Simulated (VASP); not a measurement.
Input of a VASP 6.6.1 run:

File INCAR:

```
SYSTEM = Si4Ni
PREC = Accurate
ENCUT = 520
EDIFF = 1E-6
ISMEAR = 0
SIGMA = 0.1
LREAL = .FALSE.
LASPH = .TRUE.
NELM = 120
ALGO = Normal
ISIF = 2
LWAVE = .FALSE.
LCHARG = .FALSE.
GGA = PE
NBANDS = 52
GGA_COMPAT = .FALSE.
```

KPOINTS

```
Automatic mesh
0
G
  9 9 2
  0 0 0
```

File POSCAR:

```
Si4Ni
1.0
    3.8679403904      0.0000000000      0.0000000000
    0.0000000000      3.8679403904      0.0000000000
    0.0000000000      0.0000000000     16.2513093579
Si Ni
12 3
Direct
    0.0000000000      0.5000000000      0.0307667517
    0.0000000000      0.0000000000      0.1149152600
   -0.5000000000      0.0000000000      0.1990637682
   -0.5000000000     -0.5000000000      0.2832122765
   -1.0000000000     -0.5000000000      0.3673607847
   -1.0000000000     -1.0000000000      0.4515092930
   -0.5000000000     -0.5000000000      0.5918056808
   -1.0000000000      0.0000000000      0.5918056808
   -1.0000000000     -1.0000000000      0.7585292847
   -1.5000000000     -0.5000000000      0.7585292847
   -1.5000000000     -1.5000000000      0.9252528885
   -2.0000000000     -1.0000000000      0.9252528885
   -1.5000000000     -1.0000000000      0.6751674827
   -2.0000000000     -1.5000000000      0.8418910866
   -2.5000000000     -2.0000000000      1.0086146905
```

Potentials or basis: VASP PAW PBE potentials, release 64 (Si, Ni).

Run with:

```console
$ cat potpaw_PBE.64/Si/POTCAR potpaw_PBE.64/Ni/POTCAR > POTCAR
$ mpirun -np 1 vasp_std > vasp.out
```

(1) Estimate the largest force.

(2) Estimate the band gap on the k mesh.

(3) Estimate the pressure.

Answers

(1) 1.152 eV/Å.

(2) zero (bands 39 and 40 overlap by 1.08 eV).

(3) 0.8 GPa.

Timing: the PBE single point behind this (15 atoms in its input) took 21 min of wall time on one MPI rank of virtual AMD Turin. The host was shared with other jobs.
